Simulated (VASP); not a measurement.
# AlNi3 (Pmmm) in VASP: a series of runs

AlNi3 is run at these levels: PBE; tasks: single point.

Program: VASP 6.6.1. These are calculated values, not measurements. Logs are shortened: lines on timing, memory, paths and dates and some standing lists are left out, and cuts for length are marked.

### Step 1. The cell of the first run

Symmetry: Pmmm, No. 47, orthorhombic system. The conventional cell has a = 2.529 Å, b = 3.577 Å, c = 5.059 Å, α = 90.00°, β = 90.00°, γ = 90.00°. Within 3.3 Å of Al (site symmetry mmm) lie 2 Al at 2.53 Å and 10 Ni at 2.53 Å. Ni (site symmetry mm2) has 8 Ni at 2.53 Å and 4 Al at 2.53 Å within 3.3 Å. Ni (site symmetry mmm) has 2 Al at 2.53 Å and 10 Ni at 2.53 Å within 3.3 Å.

### Step 2. Single point, PBE, collinear spin, ferromagnetic start

Contents of INCAR:

```
SYSTEM = AlNi3
PREC     = Accurate       ! precision mode
ENCUT    = 520            ! plane-wave cutoff, eV
EDIFF    = 1E-6           ! SCF threshold, eV
ISMEAR   = 0              ! smearing method
SIGMA    = 0.1            ! smearing width, eV
LREAL    = .False.        ! projectors in reciprocal space
LASPH    = .True.         ! aspherical terms in the spheres
NELM     = 150            ! most SCF steps
ALGO     = Normal         ! electronic algorithm
ISIF     = 2              ! what is computed and relaxed
LWAVE    = .False.        ! write WAVECAR
LCHARG   = .True.         ! write CHGCAR
ISPIN    = 2              ! spin polarisation
MAGMOM   = 0 2 2 2        ! initial moments
LORBIT   = 11             ! projections on sites
LMAXMIX  = 4              ! l up to which the mixer works
GGA      = PE             ! functional
LELF     = .True.         ! ELF
LVHAR    = .True.       
NBANDS   = 28             ! bands
```

Contents of KPOINTS:

```
Automatic mesh
0
Gamma
  6 6 4
  0 0 0
```

Contents of POSCAR:

```
AlNi3
1.0
    2.5292594900      0.0000000000      0.0000000000
    0.0000000000      3.5769130800      0.0000000000
    0.0000000000      0.0000000000      5.0585189800
Al Ni
1 3
Direct
    0.5000000000      0.5000000000      0.5000000000
    0.0000000000      0.0000000000      0.7500000000
    0.0000000000      0.0000000000      0.2500000000
    0.5000000000      0.5000000000      0.0000000000
```

Potentials or basis: VASP PAW PBE potentials, release 64 (Al, Ni).

Launch:

```bash
> cat potpaw_PBE.64/Al/POTCAR potpaw_PBE.64/Ni/POTCAR > POTCAR
> mpirun -np 1 vasp_std > vasp.out
```

OUTCAR:

```text
SYSTEM = AlNi3
   PREC = Accurate
   ENCUT = 520
   EDIFF = 1E-6
   ISMEAR = 0
   LREAL = .False.
   LASPH = .True.
   NELM = 150
   ISIF = 2
   ISPIN = 2
   LORBIT = 11
   GGA = PE

 ion  position               nearest neighbor table
   1  0.500  0.500  0.500-   4 2.53   4 2.53   2 2.53   3 2.53   2 2.53   3 2.53   2 2.53   3 2.53
                             2 2.53   3 2.53
   2  0.000  0.000  0.750-   3 2.53   3 2.53   4 2.53   1 2.53   1 2.53   4 2.53   1 2.53   4 2.53
                             1 2.53   4 2.53
   3  0.000  0.000  0.250-   2 2.53   2 2.53   4 2.53   1 2.53   1 2.53   4 2.53   1 2.53   4 2.53
                             1 2.53   4 2.53
   4  0.500  0.500  0.000-   1 2.53   1 2.53   3 2.53   2 2.53   2 2.53   3 2.53   2 2.53   3 2.53
                             2 2.53   3 2.53

  LATTYP: Found a simple orthorhombic cell.
 ALAT       =     2.5292594900
 B/A-ratio  =     1.4142135649
 C/A-ratio  =     2.0000000000

  Lattice vectors:

 A1 = (   2.5292594900,   0.0000000000,   0.0000000000)
 A2 = (   0.0000000000,   3.5769130800,   0.0000000000)
 A3 = (   0.0000000000,   0.0000000000,   5.0585189800)

Analysis of symmetry for initial positions (statically):
=====================================================================
 Subroutine PRICEL returns:
 Original cell was already a primitive cell.

 Routine SETGRP: Setting up the symmetry group for a
 simple orthorhombic supercell.

 Subroutine GETGRP returns: Found  8 space group operations
 (whereof  8 operations were pure point group operations)
 out of a pool of  8 trial point group operations.

The static configuration has the point symmetry D_2h.

Analysis of symmetry for dynamics (positions and initial velocities):
=====================================================================
 Subroutine PRICEL returns:
 Original cell was already a primitive cell.

 Routine SETGRP: Setting up the symmetry group for a
 simple orthorhombic supercell.

 Subroutine GETGRP returns: Found  8 space group operations
 (whereof  8 operations were pure point group operations)
 out of a pool of  8 trial point group operations.

The dynamic configuration has the point symmetry D_2h.

Analysis of structural, dynamic, and magnetic symmetry:
=====================================================================
 Subroutine PRICEL returns:
 Original cell was already a primitive cell.

 Routine SETGRP: Setting up the symmetry group for a
 simple orthorhombic supercell.

 Subroutine GETGRP returns: Found  8 space group operations
 (whereof  8 operations were pure point group operations)
 out of a pool of  8 trial point group operations.

The overall configuration has the point symmetry D_2h.

 Subroutine INISYM returns: Found  8 space group operations
 (whereof  8 operations are pure point group operations),
 and found     1 'primitive' translations

----------------------------------------------------------------------------------------

                                     Primitive cell

  volume of cell :      45.7641

  direct lattice vectors                    reciprocal lattice vectors
     2.529259490  0.000000000  0.000000000     0.395372639  0.000000000  0.000000000
     0.000000000  3.576913080  0.000000000     0.000000000  0.279570674  0.000000000
     0.000000000  0.000000000  5.058518980     0.000000000  0.000000000  0.197686320

  length of vectors
     2.529259490  3.576913080  5.058518980     0.395372639  0.279570674  0.197686320

  position of ions in fractional coordinates (direct lattice)
     0.500000000  0.500000000  0.500000000
     0.000000000  0.000000000  0.750000000
     0.000000000  0.000000000  0.250000000
     0.500000000  0.500000000  0.000000000

  ion indices of the primitive-cell ions
   primitive index   ion index
                 1           1
                 2           2
                 3           3
                 4           4

----------------------------------------------------------------------------------------

 KPOINTS: Automatic mesh

Automatic generation of k-mesh.
 Grid dimensions read from file:
 generate k-points for:    6    6    4

 Generating k-lattice:

  Cartesian coordinates                     Fractional coordinates (reciprocal lattice)
     0.065895440  0.000000000  0.000000000     0.166666667  0.000000000  0.000000000
     0.000000000  0.046595112  0.000000000     0.000000000  0.166666667  0.000000000
     0.000000000  0.000000000  0.049421580     0.000000000  0.000000000  0.250000000

  Length of vectors
     0.065895440  0.046595112  0.049421580

  Shift w.r.t. Gamma in fractional coordinates (k-lattice)
     0.000000000  0.000000000  0.000000000

 Subroutine IBZKPT returns following result:
 ===========================================

 Found     48 irreducible k-points:

 Following reciprocal coordinates:
            Coordinates               Weight
  0.000000  0.000000  0.000000      1.000000
  0.166667  0.000000  0.000000      2.000000
  0.333333  0.000000  0.000000      2.000000
  0.500000  0.000000  0.000000      1.000000
  0.000000  0.166667  0.000000      2.000000
  0.166667  0.166667  0.000000      4.000000
[... 16 lines left out ...]
  0.333333  0.166667  0.250000      8.000000
  0.500000  0.166667  0.250000      4.000000
 [... further k-points ...]
   k-points           NKPTS =     48   k-points in BZ     NKDIM =     48   number of bands    NBANDS=     28
   number of dos      NEDOS =    301   number of ions     NIONS =      4
   total plane-waves  NPLWV =  22400
   dimension x,y,z NGX =    20 NGY =   28 NGZ =   40
   dimension x,y,z NGXF=    40 NGYF=   56 NGZF=   80
   ions per type =               1   3
   NGX,Y,Z   is equivalent  to a cutoff of  13.15, 13.01, 13.15 a.u.
   NGXF,Y,Z  is equivalent  to a cutoff of  26.29, 26.03, 26.29 a.u.
 SYSTEM =  AlNi3
   PREC   = accura    normal or accurate (medium, high low for compatibility)
   ISTART =      0    job   : 0-new  1-cont  2-samecut
   ICHARG =      2    charge: 1-file 2-atom 10-const
   ISPIN  =      2    spin polarized calculation?
   LNONCOLLINEAR =      F non collinear calculations
   LSORBIT =      F    spin-orbit coupling
   LASPH  =      T    aspherical Exc in radial PAW
   ENCUT  =  520.0 eV  38.22 Ry    6.18 a.u.   4.70  6.65  9.41*2*pi/ulx,y,z
   NELM   =    150;   NELMIN=  2; NELMDL= -5     # of ELM steps
   EDIFF  = 0.1E-05   stopping-criterion for ELM
   LREAL  =      F    real-space projection
   EDIFFG = 0.1E-04   stopping-criterion for IOM
   NSW    =      0    number of steps for IOM
   IBRION =     -1    ionic relax: 0-MD 1-quasi-New 2-CG
   NFREE  =      0    steps in history (QN), initial steepest desc. (CG)
   ISIF   =      2    stress and relaxation
   ISYM   =      2    0-nonsym 1-usesym 2-fastsym
   POTIM  = 0.5000    time-step for ionic-motion
   TEBEG  =    0.0;   TEEND  =   0.0 temperature during run
   PSTRESS=    0.0 pullay stress
   NELECT =      33.0000    total number of electrons
   NUPDOWN=      -1.0000    fix difference up-down
   EMIN   =  10.00;   EMAX   =-10.00  energy-range for DOS
   EFERMI =   0.00;   METHOD = LEGACY
   ISMEAR =     0;   SIGMA  =   0.10  broadening in eV -4-tet -1-fermi 0-gaus
   EFERMI_NEDOS =   21; number of points for ismear=-14 and -15
   IALGO  =     38    algorithm
   IMIX   =      4    mixing-type and parameters
     AMIX     =   0.40;   BMIX     =  1.00
     AMIX_MAG =   1.60;   BMIX_MAG =  1.00
  volume/ion in A,a.u.               =      11.44        77.21
  Fermi-wavevector in a.u.,A,eV,Ry     =   1.468040  2.774193 29.322462  2.155140
  Thomas-Fermi vector in A             =   2.583585
   LORBIT       =     11    0 simple, 1 ext, 2 COOP (PROOUT), +10 PAW based schemes
   GGA     = PE    functional components
   LHFCALC =     F    Hartree Fock is set to
   AEXX    =    0.0000 exact exchange contribution
   IVDW    =     0    specifies the selected vdW correction
   LEPSILON=     F    determine dielectric tensor
   LRPA    =     F    only Hartree local field effects (RPA)
 spin polarized calculation
 Gauss-broadening in eV      SIGMA  =   0.10
  energy-cutoff  :      520.00
  volume of cell :       45.76
 maximum number of plane-waves:      1253
 NGX is ok and might be reduce to    20

 number of electron      32.9999998 magnetization       0.0011577

 Free energy of the ion-electron system (eV)
  ---------------------------------------------------
  ext. energy  EPLUGINS =         0.00000000
  ---------------------------------------------------
  free energy    TOTEN  =       -21.52391567 eV

  energy without entropy =      -21.50527356  energy(sigma->0) =      -21.51459461

 E-fermi :   9.3480     XC(G=0): -12.6072

 val. band max:        9.3433913090   @ k =   0.1667   0.5000   0.5000
 cond. band min:       9.3481756414   @ k =   0.1667   0.5000   0.5000
 fundamental gap:      0.0047843324
 Fermi energy:         9.3479681093

 spin component 1

 k-point     1 :       0.0000    0.0000    0.0000
  band No.  band energies     occupation
      1      -0.7172      1.00000
      2       4.4587      1.00000
      3       5.0016      1.00000
      4       5.7102      1.00000
      5       6.3417      1.00000
      6       6.5332      1.00000
[... 20 lines left out ...]
     27      24.0544      0.00000
[... 691 lines left out ...]
      6       6.5357      1.00000
[... 20 lines left out ...]
     27      22.8089      0.00000
     28      23.5145      0.00000

 [... further k-points ...]

 spin component 2

 k-point     1 :       0.0000    0.0000    0.0000
  band No.  band energies     occupation
      1      -0.7173      1.00000
      2       4.4587      1.00000
      3       5.0016      1.00000
      4       5.7105      1.00000
      5       6.3421      1.00000
      6       6.5334      1.00000
[... 20 lines left out ...]
     27      24.0544      0.00000
[... 691 lines left out ...]
      6       6.5360      1.00000
[... 20 lines left out ...]
     27      22.8089      0.00000
     28      23.5146      0.00000

 [... further k-points ...]
[... 5 lines left out ...]
  --------------------------------------------------------------------------------------
  -------------------------------------------------------------------------------------
  Total        1.3058104     -1.1557725     -0.3253910      0.0000000      0.0000000      0.0000000
  in kB       45.7157199    -40.4629736    -11.3917626      0.0000000      0.0000000      0.0000000
  external PRESSURE =      -2.0463388 kB  Pullay stress =       0.0000000 kB

 VOLUME and BASIS-vectors are now :
 -----------------------------------------------------------------------------
  energy-cutoff  :      520.00
  volume of cell :       45.76
      direct lattice vectors                 reciprocal lattice vectors
     2.529259490  0.000000000  0.000000000     0.395372639  0.000000000  0.000000000
     0.000000000  3.576913080  0.000000000     0.000000000  0.279570674  0.000000000
     0.000000000  0.000000000  5.058518980     0.000000000  0.000000000  0.197686320

 POSITION                                       TOTAL-FORCE (eV/Angst)
 -----------------------------------------------------------------------------------
      1.26463      1.78846      2.52926        -0.000000      0.000000      0.000000
      0.00000      0.00000      3.79389         0.000000     -0.000000      0.205185
      0.00000      0.00000      1.26463        -0.000000      0.000000     -0.205185
      1.26463      1.78846      0.00000        -0.000000      0.000000      0.000000
 -----------------------------------------------------------------------------------
    total drift:                               -0.000000      0.000000     -0.000000

  FREE ENERGIE OF THE ION-ELECTRON SYSTEM (eV)
  ---------------------------------------------------
  free  energy   TOTEN  =       -21.5239156687 eV

  energy  without entropy=      -21.5052735606  energy(sigma->0) =      -21.51459461

 total charge

# of ion       s       p       d       tot
------------------------------------------
    1        0.404   0.417   0.000   0.821
    2        0.480   0.499   8.388   9.366
    3        0.480   0.499   8.388   9.366
    4        0.482   0.464   8.365   9.311
--------------------------------------------------
tot          1.846   1.879  25.140  28.865

 magnetization (x)

# of ion       s       p       d       tot
------------------------------------------
    1       -0.000  -0.000   0.000  -0.000
    2       -0.000  -0.000   0.000   0.000
    3       -0.000  -0.000   0.000   0.000
    4       -0.000  -0.000   0.001   0.001
--------------------------------------------------
tot         -0.000  -0.000   0.001   0.001
```

It took 86 s on 1 thread of Intel Xeon 6975P-C (Granite Rapids), shared host; peak memory 0.23 GiB.

What came out:

* Free energy: -21.5239 eV
* Pressure: -0.2 GPa
* Largest force: 0.205 eV/Å
* Net moment: 0.00 μB per cell
* Valence electrons inside the program's atomic spheres: Al 0.82; Ni 9.37, 9.31 (each value once)

Forces on the atoms (eV/Å):
```
Al   0.000  0.000  0.000
Ni   0.000  0.000  0.205
Ni   0.000  0.000 -0.205
Ni   0.000  0.000  0.000
```

Caveat: the k points lie up to 0.41 Å⁻¹ apart; the moments typed at the start vanished in this run.

### Step 3. Single point, PBE

Contents of INCAR:

```
PREC = Accurate ; ENCUT = 520
EDIFF = 1E-6 ; ISMEAR = 0
SIGMA = 0.1 ; LREAL = False
LASPH = True ; NELM = 80
ALGO = Fast ; ISIF = 2
LWAVE = False ; LCHARG = False
GGA = PE ; NBANDS = 24
```

Contents of KPOINTS:

```
regular mesh
0
Gamma
  18 14 10
```

Contents of POSCAR:

```
AlNi3
1.0
    2.6159397522      0.0000000000      0.0000000000
    0.0000000000      3.3985803684      0.0000000000
    0.0000000000      0.0000000000      5.1400708140
Al Ni
1 3
Direct
    0.5000000000      0.5000000000      0.5000000000
    0.0000000000      0.0000000000      0.7535723443
    0.0000000000      0.0000000000      0.2464276557
    0.5000000000      0.5000000000      0.0000000000
```

Potentials or basis: VASP PAW PBE potentials, release 64 (Al, Ni).

Launch:

```bash
> cat potpaw_PBE.64/Al/POTCAR potpaw_PBE.64/Ni/POTCAR > POTCAR
> mpirun -np 1 vasp_std > vasp.out
```

Run time: 4.5 min. Hardware: 1 thread of Intel Xeon 6975P-C (Granite Rapids), shared host; peak memory 0.51 GiB.

It converged, with:

```
Free energy            : -21.5479 eV
Pressure               : 0.2 GPa
Largest force          : 0.007 eV/Å
Band gap on the k mesh : zero (an odd number of electrons rules out a gap without spin polarisation)
```

Forces in eV/Å, atoms in the order of the input:
```
Al   0.000  0.000  0.000
Ni   0.000  0.000 -0.007
Ni   0.000  0.000  0.007
Ni   0.000  0.000  0.000
```

Stress tensor (GPa, compression positive):
```
0.40 0.00 0.00
0.00 0.11 0.00
0.00 0.00 0.21
```

Levels at points of the mesh, in eV from the Fermi level:
```tsv
k point	band 15	band 16	band 17	band 18	band 19	band 20
(0.00, 0.00, 0.00)	-0.39	-0.37	-0.11	0.79	2.00	6.45
(0.50, 0.00, 0.00)	-0.05	0.04	0.34	0.37	1.27	5.49
(0.00, 0.50, 0.00)	-0.79	-0.57	-0.32	-0.22	-0.10	3.70
(0.50, 0.50, 0.00)	-0.67	-0.18	-0.06	2.27	3.35	5.45
(0.00, 0.00, 0.50)	-0.68	-0.47	-0.08	4.42	4.68	4.84
(0.50, 0.00, 0.50)	-0.18	-0.15	0.41	0.97	1.04	8.45
(0.00, 0.50, 0.50)	-0.98	-0.25	-0.21	-0.13	-0.12	6.72
(0.50, 0.50, 0.50)	-0.15	1.08	1.53	1.68	2.22	2.46
```

Spin polarisation is off, so any magnetic state and its effect on volume and gap are missing.

### Step 4. Single point, PBE

Contents of INCAR:

```
SYSTEM = AlNi3
PREC = Accurate
ENCUT = 520
EDIFF = 1E-6
ISMEAR = 0
SIGMA = 0.1
LREAL = .FALSE.
LASPH = .TRUE.
NELM = 80
ALGO = Fast
ISIF = 2
LWAVE = .FALSE.
LCHARG = .TRUE.
GGA = PE
LELF = .TRUE.
LVHAR = .TRUE.
NBANDS = 24
```

Contents of KPOINTS:

```
regular mesh
0
G
  18 14 10
  0 0 0
```

POSCAR is that of step 3.

Launch:

```bash
> cat potpaw_PBE.64/Al/POTCAR potpaw_PBE.64/Ni/POTCAR > POTCAR
> mpirun -np 1 vasp_std > vasp.out
```

Wall time 4.8 min (1 thread of Intel Xeon 6975P-C (Granite Rapids), shared host); peak memory 0.51 GiB.

It converged, with:

* Free energy: -21.5479 eV
* Pressure: 0.2 GPa
* Largest force: 0.007 eV/Å
* Band gap on the k mesh: zero (an odd number of electrons rules out a gap without spin polarisation)

Forces in eV/Å, atoms in the order of the input:
```
Al   0.000  0.000  0.000
Ni   0.000  0.000 -0.007
Ni   0.000  0.000  0.007
Ni   0.000  0.000  0.000
```

Stress tensor (GPa, compression positive):
```
0.40 0.00 0.00
0.00 0.11 0.00
0.00 0.00 0.21
```

Levels at points of the mesh, in eV from the Fermi level:
| k point | band 13 | band 14 | band 15 | band 16 | band 17 | band 18 | band 19 | band 20 | band 21 | band 22 |
| --- | --- | --- | --- | --- | --- | --- | --- | --- | --- | --- |
| (0.00, 0.00, 0.00) | -0.94 | -0.67 | -0.39 | -0.37 | -0.11 | 0.79 | 2.00 | 6.45 | 8.93 | 10.54 |
| (0.50, 0.00, 0.00) | -0.34 | -0.06 | -0.05 | 0.04 | 0.34 | 0.37 | 1.27 | 5.49 | 6.52 | 8.14 |
| (0.00, 0.50, 0.00) | -1.00 | -0.94 | -0.79 | -0.57 | -0.32 | -0.22 | -0.10 | 3.70 | 3.78 | 13.01 |
| (0.50, 0.50, 0.00) | -0.90 | -0.86 | -0.67 | -0.18 | -0.06 | 2.27 | 3.35 | 5.45 | 5.56 | 5.75 |
| (0.00, 0.00, 0.50) | -1.02 | -1.00 | -0.68 | -0.47 | -0.08 | 4.42 | 4.68 | 4.84 | 5.04 | 6.34 |
| (0.50, 0.00, 0.50) | -0.55 | -0.47 | -0.18 | -0.15 | 0.41 | 0.97 | 1.04 | 8.45 | 8.56 | 9.03 |
| (0.00, 0.50, 0.50) | -1.17 | -1.11 | -0.98 | -0.25 | -0.21 | -0.13 | -0.12 | 6.72 | 7.49 | 8.65 |
| (0.50, 0.50, 0.50) | -0.95 | -0.26 | -0.15 | 1.08 | 1.53 | 1.68 | 2.22 | 2.46 | 2.90 | 5.09 |
